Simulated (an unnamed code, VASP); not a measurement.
## One calculation of HfN, two programs

File INCAR:

```
PREC = Accurate
ENCUT = 520
EDIFF = 1E-7
ISMEAR = 0
SIGMA = 0.15
LREAL = False
LASPH = True
NELM = 100
ALGO = Normal
ISIF = 2
LWAVE = False
LCHARG = False
GGA = CA
NBANDS = 14
```

The input KPOINTS:

```
regular mesh
0
Gamma
  18 18 18
```

The input POSCAR:

```
HfN
1.0
    0.0000000000      2.2339756793      2.2339756793
    2.2339756793      0.0000000000      2.2339756793
    2.2339756793      2.2339756793      0.0000000000
Hf N
1 1
Direct
   -0.0005269251      0.0026346257      0.0005269251
    0.5067144867      0.4664275665      0.4932855133
```

Input for the unnamed code:

```yaml
crystal:
  lattice:
    - [0.0, 2.2339756793, 2.2339756793]
    - [2.2339756793, 0.0, 2.2339756793]
    - [2.2339756793, 2.2339756793, 0.0]
  atoms:
    - { symbol: Hf, position: [-0.0005269251, 0.0026346257, 0.0005269251] }
    - { symbol: "N", position: [0.5067144867, 0.4664275665, 0.4932855133] }
basis:
  ecutwfc: 520.0
kpoints:
  mp_grid: { grid: [18, 18, 18] }
hamiltonian:
  xc: lda
  pseudopotentials: { kind: paw, paw: { folder: soft_1 } }
scf:
  occupations: { method: gaussian, width: 0.15 }
output:
  forces: true
  stress: true
  eigenvalues: true
  write_density: true
  write_potential: true
  elf: true
  volumetric_format: npy
```

Change from the starting cell: mode 4 frozen in at -0.090 Å and mode 6 at -0.060 Å (largest displacements).

Alike in both runs: task single point; functional LDA; k mesh 18 × 18 × 18; occupations gaussian, width 0.15 eV; no spin polarisation.

```csv
,VASP,unnamed code
version,VASP 6.6.1,unnamed code
potentials or method,"VASP PAW LDA potentials, release 64 (Hf_pv, N)","scalar-relativistic, plane waves, PAW"
plane-wave cutoff (eV),520,520
valence electrons in the cell,15,31
```

|  | VASP | unnamed code | unnamed code less VASP |
| --- | --- | --- | --- |
| gap on the k mesh at the Fermi level (eV) | none | none | - |
| pressure (GPa) | 0.8 | 2.0 | +1.14 |
| traceless stress, the component that is largest in VASP (GPa) | 2.08 | 2.08 | 0.000 |
| rms of the force components (eV/Å) | 0.855 | 0.845 | -0.0100 |

The unnamed code warns that its potentials were made for another functional, while VASP's fit it. LDA's correlation is that of Perdew and Zunger in VASP and of Perdew and Wang (1992) in the unnamed code. Atom by atom the forces differ by 0.010 eV/Å (rms over components). A gap of «none» marks a metal or a gap that the smearing closes. VASP's potentials hold 15 valence electrons a cell and the unnamed code's 31, so a difference there can come from the potentials and not from the codes.

Spin-orbit coupling is off throughout.

Cost of the runs:

- unnamed code: 208 s of wall time on 1 thread of an Arm Neoverse N1, started by `dft run input.yaml --threads 1 --pin off --max-ram 2048MiB --backend cpu --events-out ev --progress --plain --runs-dir out`.

Each run was timed once on a shared host, so it is rough. A time includes anything else that the run computed. The unnamed code was a development build.
